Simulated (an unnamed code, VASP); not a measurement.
**One calculation of Ga2AsP, two programs**

The input POSCAR:

```
Ga2AsP
1.0
    3.9313280002      0.0000000000      0.0000000000
    0.0000000000      3.9313280002      0.0000000000
    0.0000000000      0.0000000000      5.5531814483
P Ga As
1 2 1
Direct
    0.0000000000      0.0000000000      0.0000000000
    0.0000000000      0.5000000000      0.7585251818
    0.5000000000      0.0000000000      0.2414748182
    0.5000000000      0.5000000000      0.5000000000
```

The input INCAR.step1:

```
ALGO = Normal
EDIFF = 1E-4
ENCUT = 520
GGA = PE
ISMEAR = 0
LASPH = True
LCHARG = False
LREAL = False
LWAVE = True
NBANDS = 26
NELM = 100
PREC = Accurate
SIGMA = 0.01
```

INCAR.step2

```
ALGO = Normal
EDIFF = 1E-6
ENCUT = 520
ISIF = 2
ISMEAR = 0
ISTART = 1
LASPH = True
LCHARG = False
LMIXTAU = True
LREAL = False
LWAVE = False
METAGGA = R2SCAN
NBANDS = 26
NELM = 100
PREC = Accurate
SIGMA = 0.01
```

File KPOINTS:

```
k-points
0
Gamma
  6 6 4
```

Input for the unnamed code:

```yaml
crystal:
  lattice:
    - [3.9313280002, 0.0, 0.0]
    - [0.0, 3.9313280002, 0.0]
    - [0.0, 0.0, 5.5531814483]
  atoms:
    - { symbol: P, position: [0.0, 0.0, 0.0] }
    - { symbol: Ga, position: [0.0, 0.5, 0.7585251818] }
    - { symbol: As, position: [0.5, 0.5, 0.5] }
    - { symbol: Ga, position: [0.5, 0.0, 0.2414748182] }
kpoints:
  mp_grid: { grid: [6, 6, 4] }
hamiltonian:
  xc: r2scan
scf:
  occupations: { method: fixed }
  n_extra_bands: 5
output:
  forces: true
  stress: true
  eigenvalues: true
```

Alike in both runs: task single point; functional r2SCAN; k mesh 6 × 6 × 4; no spin polarisation.

```csv
,VASP,unnamed code
version,VASP 6.6.1,unnamed code
potentials or method,"VASP PAW PBE potentials, release 64 (P, Ga_d, As)","plane waves, PAW"
plane-wave cutoff (eV),520,500
occupations,"gaussian, width 0.01 eV",fixed
valence electrons in the cell,36,46
```

|  | VASP | unnamed code | unnamed code less VASP |
| --- | --- | --- | --- |
| gap on the k mesh at the Fermi level (eV) | 1.55 | 1.56 | +0.006 |
| pressure (GPa) | 0.0 | 0.0 | -0.03 |
| rms of the force components (eV/Å) | 0.010 | 0.000 | -0.0096 |

VASP's potentials were made for PBE, not for r2SCAN. VASP's potentials hold 36 valence electrons a cell and the unnamed code's 46, so a difference there can come from the potentials and not from the codes.

How long it took:

|  | unnamed code | VASP |
| --- | --- | --- |
| wall time | 7.6 s | not given |
| run on | 2 threads | 1 core |
| processor | Arm Neoverse V2 | Intel Xeon 6975P-C (Granite Rapids) |
| launch command | `dft run input.yaml --threads 2 --pin off --max-ram 2764MiB --backend cpu --events-out ev --progress --plain --runs-dir out` | `mpirun -np 1 vasp_std > vasp.out` |

Each time is that of a single run on a shared host, so it is rough. A run may also have computed things that aren't shown. The unnamed code was a development build.
